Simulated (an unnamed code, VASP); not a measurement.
## CuAu: VASP beside the unnamed code

```
Cu Au
1.0
     2.81075    0.00000    0.00000
     0.00000    2.81075    0.00000
     0.00000    0.00000    3.68500
Cu Au
1 1
Direct
  0.50000 0.50000 0.50000
  0.00000 0.00000 0.00000
```

Alike in both runs: task single point; functional PBEsol; k mesh 14 × 14 × 12; occupations gaussian, width 0.1 eV; no spin polarisation.

```csv
,VASP,unnamed code
version,VASP 6.6.1,unnamed code
potentials or method,"VASP PAW PBE potentials, release 64 (Cu, Au)","scalar-relativistic, plane waves, PAW"
plane-wave cutoff (eV),600,420
valence electrons in the cell,22,38
```

The unnamed code gave:

| Quantity | Value |
| --- | --- |
| gap on the k mesh at the Fermi level (eV) | none |
| pressure (GPa) | -3.7 |
| traceless stress, the component that is largest in VASP (GPa) | -0.76 |

Task: Estimate VASP's values.

Result: gap on the k mesh at the Fermi level (eV): none; pressure (GPa): -3.6; traceless stress, the component that is largest in VASP (GPa): -0.70.

VASP's potentials were made for PBE, not for PBEsol. A gap of «none» marks a metal or a gap that the smearing closes. VASP's potentials hold 22 valence electrons a cell and the unnamed code's 38, so a difference there can come from the potentials and not from the codes.

Spin-orbit coupling is off throughout.

How long it took:

- unnamed code: 9.8 s of wall time on 1 thread of an Arm Neoverse V2, started by `dft run input.yaml --threads 1 --pin off --max-ram 2560MiB --backend cpu --events-out ev --progress --plain --runs-dir out`.

Each time is that of a single run on a shared host, so it is rough. A run may also have computed things that aren't shown. The unnamed code was a development build. These times show the scale of the cost.
